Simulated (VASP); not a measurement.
# MgO (P6_3/mmc) in VASP: notebook

The runs below take MgO through single point, with r2SCAN.

All numbers are computed with VASP 6.6.1; they aren't measurements. Logs are shortened: lines on timing, memory, paths and dates and some standing lists are left out, and cuts for length are marked.

## 1. The cell of the first run

It takes space group P6_3/mmc (No. 194, hexagonal). The conventional cell has a = 2.863 Å, b = 2.863 Å, c = 4.988 Å, α = 90.00°, β = 90.00°, γ = 120.00°. Within 2.7 Å of Mg (site symmetry -3m) lie 6 O at 2.07 Å and 2 Mg at 2.49 Å. O (site symmetry -6m2) has 6 Mg at 2.07 Å within 2.7 Å.

## 2. Single point, r2SCAN (8.85 Å³/atom)

POSCAR reads:

```
MgO
1.0
    2.8633843635      0.0000000000      0.0000000000
   -1.4316921818      2.4797635996      0.0000000000
    0.0000000000      0.0000000000      4.9881520406
Mg O
2 2
Direct
    0.0000000000      0.0000000000      0.0000000000
    0.0000000000      0.0000000000      0.5000000000
    0.3333333333      0.6666666667      0.2500000000
    0.6666666667      0.3333333333      0.7500000000
```

INCAR.step1 reads:

```
  PREC = Accurate
  ENCUT = 920
  ISMEAR = 0
  SIGMA = 0.01
  LREAL = F
  LASPH = T
  NELM = 120
  NBANDS = 24
  GGA = PE
  ALGO = Normal
  EDIFF = 1E-5
  LWAVE = T
  LCHARG = F
  GGA_COMPAT = F
```

INCAR.step2 reads:

```
  PREC = Accurate
  ENCUT = 920
  EDIFF = 1E-6
  ISMEAR = 0
  SIGMA = 0.01
  LREAL = F
  LASPH = T
  NELM = 120
  ALGO = Normal
  ISIF = 2
  LWAVE = F
  LCHARG = T
  METAGGA = R2SCAN
  LMIXTAU = T
  LELF = T
  LVHAR = T
  NBANDS = 24
  ISTART = 1
  GGA_COMPAT = F
```

KPOINTS reads:

```
regular mesh
0
Gamma
  9 9 4
```

Potentials or basis: VASP PAW PBE potentials, release 64 (Mg_sv, O).

On the command line:

```console
$ cat potpaw_PBE.64/Mg_sv/POTCAR potpaw_PBE.64/O/POTCAR > POTCAR
$ cp INCAR.step1 INCAR
$ mpirun -np 1 vasp_std > vasp.out
$ cp INCAR.step2 INCAR
$ mpirun -np 1 vasp_std > vasp.out
```

OUTCAR:

```text
PREC = Accurate
   ENCUT = 920
   EDIFF = 1E-6
   ISMEAR = 0
   LREAL = F
   LASPH = T
   NELM = 120
   ISIF = 2
   METAGGA = R2SCAN
   ISTART = 1

 ion  position               nearest neighbor table
   1  0.000  0.000  0.000-   3 2.07   4 2.07   4 2.07   3 2.07   4 2.07   3 2.07
   2  0.000  0.000  0.500-   3 2.07   4 2.07   4 2.07   3 2.07   4 2.07   3 2.07
   3  0.333  0.667  0.250-   1 2.07   2 2.07   1 2.07   2 2.07   1 2.07   2 2.07
   4  0.667  0.333  0.750-   1 2.07   2 2.07   1 2.07   2 2.07   1 2.07   2 2.07

  LATTYP: Found a hexagonal cell.
 ALAT       =     2.8633843635
 C/A-ratio  =     1.7420476637

  Lattice vectors:

 A1 = (   2.8633843635,   0.0000000000,   0.0000000000)
 A2 = (  -1.4316921818,   2.4797635996,   0.0000000000)
 A3 = (   0.0000000000,   0.0000000000,   4.9881520406)

Analysis of symmetry for initial positions (statically):
=====================================================================
 Subroutine PRICEL returns:
 Original cell was already a primitive cell.

 Routine SETGRP: Setting up the symmetry group for a
 hexagonal supercell.

 Subroutine GETGRP returns: Found 24 space group operations
 (whereof 12 operations were pure point group operations)
 out of a pool of 24 trial point group operations.

The static configuration has the point symmetry D_3d.
 The point group associated with its full space group is D_6h.

Analysis of symmetry for dynamics (positions and initial velocities):
=====================================================================
 Subroutine PRICEL returns:
 Original cell was already a primitive cell.

 Routine SETGRP: Setting up the symmetry group for a
 hexagonal supercell.

 Subroutine GETGRP returns: Found 24 space group operations
 (whereof 12 operations were pure point group operations)
 out of a pool of 24 trial point group operations.

The dynamic configuration has the point symmetry D_3d.
 The point group associated with its full space group is D_6h.

 Subroutine INISYM returns: Found 24 space group operations
 (whereof 12 operations are pure point group operations),
 and found     1 'primitive' translations

----------------------------------------------------------------------------------------

                                     Primitive cell

  volume of cell :      35.4185

  direct lattice vectors                    reciprocal lattice vectors
     2.863384363  0.000000000  0.000000000     0.349237082  0.201632123  0.000000000
    -1.431692182  2.479763600  0.000000000     0.000000000  0.403264247  0.000000000
     0.000000000  0.000000000  4.988152041     0.000000000  0.000000000  0.200475044

  length of vectors
     2.863384363  2.863384364  4.988152041     0.403264247  0.403264247  0.200475044

  position of ions in fractional coordinates (direct lattice)
     0.000000000  0.000000000  0.000000000
     0.000000000  0.000000000  0.500000000
     0.333333333  0.666666667  0.250000000
     0.666666667  0.333333333  0.750000000

  ion indices of the primitive-cell ions
   primitive index   ion index
                 1           1
                 2           2
                 3           3
                 4           4

----------------------------------------------------------------------------------------

 KPOINTS: regular mesh

Automatic generation of k-mesh.
 Grid dimensions read from file:
 generate k-points for:    9    9    4

 Generating k-lattice:

  Cartesian coordinates                     Fractional coordinates (reciprocal lattice)
     0.038804120  0.022403569  0.000000000     0.111111111  0.000000000  0.000000000
     0.000000000  0.044807139  0.000000000     0.000000000  0.111111111  0.000000000
     0.000000000  0.000000000  0.050118761     0.000000000  0.000000000  0.250000000

  Length of vectors
     0.044807139  0.044807139  0.050118761

  Shift w.r.t. Gamma in fractional coordinates (k-lattice)
     0.000000000  0.000000000  0.000000000

 Subroutine IBZKPT returns following result:
 ===========================================

 Found     36 irreducible k-points:

 Following reciprocal coordinates:
            Coordinates               Weight
  0.000000  0.000000  0.000000      1.000000
  0.111111  0.000000  0.000000      6.000000
  0.222222  0.000000  0.000000      6.000000
  0.333333 -0.000000  0.000000      6.000000
  0.444444  0.000000  0.000000      6.000000
  0.111111  0.111111  0.000000      6.000000
[... 16 lines left out ...]
  0.333333  0.222222  0.250000     24.000000
  0.333333  0.333333  0.250000      4.000000
 [... further k-points ...]
   k-points           NKPTS =     36   k-points in BZ     NKDIM =     36   number of bands    NBANDS=     24
   number of dos      NEDOS =    301   number of ions     NIONS =      4
   total plane-waves  NPLWV =  39200
   dimension x,y,z NGX =    28 NGY =   28 NGZ =   50
   dimension x,y,z NGXF=    56 NGYF=   56 NGZF=  100
   ions per type =               2   2
   NGX,Y,Z   is equivalent  to a cutoff of  16.26, 16.26, 16.66 a.u.
   NGXF,Y,Z  is equivalent  to a cutoff of  32.51, 32.51, 33.33 a.u.
 SYSTEM =  unknown system
   PREC   = accura    normal or accurate (medium, high low for compatibility)
   ISTART =      1    job   : 0-new  1-cont  2-samecut
   ICHARG =      0    charge: 1-file 2-atom 10-const
   ISPIN  =      1    spin polarized calculation?
   LNONCOLLINEAR =      F non collinear calculations
   LSORBIT =      F    spin-orbit coupling
   LASPH  =      T    aspherical Exc in radial PAW
   ENCUT  =  920.0 eV  67.62 Ry    8.22 a.u.   7.08  7.08 12.34*2*pi/ulx,y,z
   NELM   =    120;   NELMIN=  2; NELMDL=  0     # of ELM steps
   EDIFF  = 0.1E-05   stopping-criterion for ELM
   LREAL  =      F    real-space projection
   EDIFFG = 0.1E-04   stopping-criterion for IOM
   NSW    =      0    number of steps for IOM
   IBRION =     -1    ionic relax: 0-MD 1-quasi-New 2-CG
   NFREE  =      0    steps in history (QN), initial steepest desc. (CG)
   ISIF   =      2    stress and relaxation
   ISYM   =      2    0-nonsym 1-usesym 2-fastsym
   POTIM  = 0.5000    time-step for ionic-motion
   TEBEG  =    0.0;   TEEND  =   0.0 temperature during run
   PSTRESS=    0.0 pullay stress
   NELECT =      32.0000    total number of electrons
   NUPDOWN=      -1.0000    fix difference up-down
   EMIN   =  10.00;   EMAX   =-10.00  energy-range for DOS
   EFERMI =   0.00;   METHOD = LEGACY
   ISMEAR =     0;   SIGMA  =   0.01  broadening in eV -4-tet -1-fermi 0-gaus
   EFERMI_NEDOS =   21; number of points for ismear=-14 and -15
   IALGO  =     38    algorithm
   IMIX   =      4    mixing-type and parameters
     AMIX     =   0.40;   BMIX     =  1.00
     AMIX_MAG =   1.60;   BMIX_MAG =  1.00
  volume/ion in A,a.u.               =       8.85        59.75
  Fermi-wavevector in a.u.,A,eV,Ry     =   1.582638  2.990752 34.079103  2.504743
  Thomas-Fermi vector in A             =   2.682531
   LORBIT       =      0    0 simple, 1 ext, 2 COOP (PROOUT), +10 PAW based schemes
   METAGGA = R2SCAN    functional components
   LHFCALC =     F    Hartree Fock is set to
   AEXX    =    0.0000 exact exchange contribution
   IVDW    =     0    specifies the selected vdW correction
   LEPSILON=     F    determine dielectric tensor
   LRPA    =     F    only Hartree local field effects (RPA)
 non-spin polarized calculation
 Gauss-broadening in eV      SIGMA  =   0.01
  energy-cutoff  :      920.00
  volume of cell :       35.42
 maximum number of plane-waves:      2277
   NGX = 15   NGY = 15   NGZ = 25

 number of electron      31.9999997 magnetization

 Free energy of the ion-electron system (eV)
  ---------------------------------------------------
  ext. energy  EPLUGINS =         0.00000000
  ---------------------------------------------------
  free energy    TOTEN  =       -31.58627134 eV

  energy without entropy =      -31.58627134  energy(sigma->0) =      -31.58627134

 E-fermi :   3.2650     XC(G=0): -12.3286

 val. band max:        3.0814614779   @ k =   0.0000   0.0000   0.0000
 cond. band min:       9.0654243759   @ k =   0.0000   0.0000   0.0000
 fundamental gap:      5.9839628981
 Fermi energy:         3.2649888994

 k-point     1 :       0.0000    0.0000    0.0000
  band No.  band energies     occupation
      1     -72.0916      2.00000
      2     -72.0669      2.00000
      3     -37.3544      2.00000
      4     -37.1659      2.00000
      5     -37.1659      2.00000
      6     -37.1425      2.00000
[... 16 lines left out ...]
     23      22.2615      0.00000
     24      22.2615      0.00000

 k-point     2 :       0.1111    0.0000    0.0000
  band No.  band energies     occupation
      1     -72.0905      2.00000
      2     -72.0657      2.00000
      3     -37.3509      2.00000
      4     -37.1779      2.00000
      5     -37.1685      2.00000
      6     -37.1523      2.00000
[... 16 lines left out ...]
     23      22.0579      0.00000
     24      22.1431      0.00000

 k-point     3 :       0.2222    0.0000    0.0000
  band No.  band energies     occupation
      1     -72.0877      2.00000
      2     -72.0632      2.00000
      3     -37.3422      2.00000
      4     -37.2080      2.00000
      5     -37.1771      2.00000
      6     -37.1750      2.00000
[... 16 lines left out ...]
     23      22.0721      0.00000
     24      22.6604      0.00000

 k-point     4 :       0.3333   -0.0000    0.0000
  band No.  band energies     occupation
      1     -72.0845      2.00000
      2     -72.0603      2.00000
      3     -37.3322      2.00000
      4     -37.2419      2.00000
      5     -37.2051      2.00000
      6     -37.1825      2.00000
[... 16 lines left out ...]
     23      21.4854      0.00000
     24      24.0071      0.00000

 k-point     5 :       0.4444    0.0000    0.0000
  band No.  band energies     occupation
      1     -72.0824      2.00000
      2     -72.0584      2.00000
      3     -37.3259      2.00000
      4     -37.2638      2.00000
      5     -37.2233      2.00000
      6     -37.1873      2.00000
[... 16 lines left out ...]
     23      21.1734      0.00000
     24      24.5711      0.00000

 k-point     6 :       0.1111    0.1111    0.0000
  band No.  band energies     occupation
      1     -72.0886      2.00000
      2     -72.0640      2.00000
      3     -37.3448      2.00000
      4     -37.1978      2.00000
      5     -37.1741      2.00000
      6     -37.1687      2.00000
[... 16 lines left out ...]
     23      21.9200      0.00000
     24      22.0989      0.00000
[... 379 lines left out ...]
 k-point    21 :       0.4444    0.1111    0.2500
  band No.  band energies     occupation
      1     -72.0784      2.00000
      2     -72.0615      2.00000
      3     -37.2938      2.00000
      4     -37.2568      2.00000
      5     -37.2285      2.00000
      6     -37.1914      2.00000
[... 16 lines left out ...]
     23      20.4607      0.00000
     24      23.7441      0.00000

 k-point    22 :       0.2222    0.2222    0.2500
  band No.  band energies     occupation
      1     -72.0796      2.00000
      2     -72.0626      2.00000
      3     -37.2972      2.00000
      4     -37.2381      2.00000
      5     -37.2118      2.00000
      6     -37.1949      2.00000
[... 16 lines left out ...]
     23      19.5596      0.00000
     24      23.1381      0.00000

 k-point    23 :       0.3333    0.2222    0.2500
  band No.  band energies     occupation
      1     -72.0780      2.00000
      2     -72.0611      2.00000
      3     -37.2926      2.00000
      4     -37.2452      2.00000
      5     -37.2184      2.00000
      6     -37.2077      2.00000
[... 16 lines left out ...]
     23      19.3833      0.00000
     24      23.4464      0.00000

 k-point    24 :       0.3333    0.3333    0.2500
  band No.  band energies     occupation
      1     -72.0775      2.00000
      2     -72.0606      2.00000
      3     -37.2909      2.00000
      4     -37.2301      2.00000
      5     -37.2301      2.00000
      6     -37.2051      2.00000
[... 16 lines left out ...]
     23      19.4222      0.00000
     24      23.7107      0.00000

 [... further k-points ...]

------------------------ aborting loop because EDIFF is reached ----------------------------------------

  FORCE on cell =-STRESS in cart. coord.  units (eV):
  Direction    XX          YY          ZZ          XY          YZ          ZX
  --------------------------------------------------------------------------------------
  -------------------------------------------------------------------------------------
  Total        2.5664414      2.5664414      2.8477579     -0.0000000      0.0000000      0.0000000
  in kB      116.0946822    116.0946822    128.8202195     -0.0000000      0.0000000      0.0000000
  external PRESSURE =     120.3365280 kB  Pullay stress =       0.0000000 kB

 VOLUME and BASIS-vectors are now :
 -----------------------------------------------------------------------------
  energy-cutoff  :      920.00
  volume of cell :       35.42
      direct lattice vectors                 reciprocal lattice vectors
     2.863384363  0.000000000  0.000000000     0.349237082  0.201632123  0.000000000
    -1.431692182  2.479763600  0.000000000     0.000000000  0.403264247  0.000000000
     0.000000000  0.000000000  4.988152041     0.000000000  0.000000000  0.200475044

 POSITION                                       TOTAL-FORCE (eV/Angst)
 -----------------------------------------------------------------------------------
      0.00000      0.00000      0.00000        -0.000000      0.000000      0.000000
      0.00000      0.00000      2.49408        -0.000000      0.000000      0.000000
     -0.00000      1.65318      1.24704         0.000000     -0.000000     -0.000000
      1.43169      0.82659      3.74111        -0.000000      0.000000     -0.000000
 -----------------------------------------------------------------------------------
    total drift:                                0.000000     -0.000000      0.000000

  FREE ENERGIE OF THE ION-ELECTRON SYSTEM (eV)
  ---------------------------------------------------
  free  energy   TOTEN  =       -31.5862713364 eV

  energy  without entropy=      -31.5862713364  energy(sigma->0) =      -31.58627134
```

Run time: 3.6 min. Hardware: 1 thread of Intel Xeon Platinum 8259CL at 2.50GHz (Skylake/Cascade Lake), shared host; peak memory 0.22 GiB.

Results:

- Free energy: -31.5863 eV
- Pressure: 12.0 GPa
- Band gap on the k mesh: 5.98 eV

Caveat: the cell stands under pressure; the PAW data sets were made with another functional, which shifts forces and pressure a little.

(Continued in part 2 of 2.)
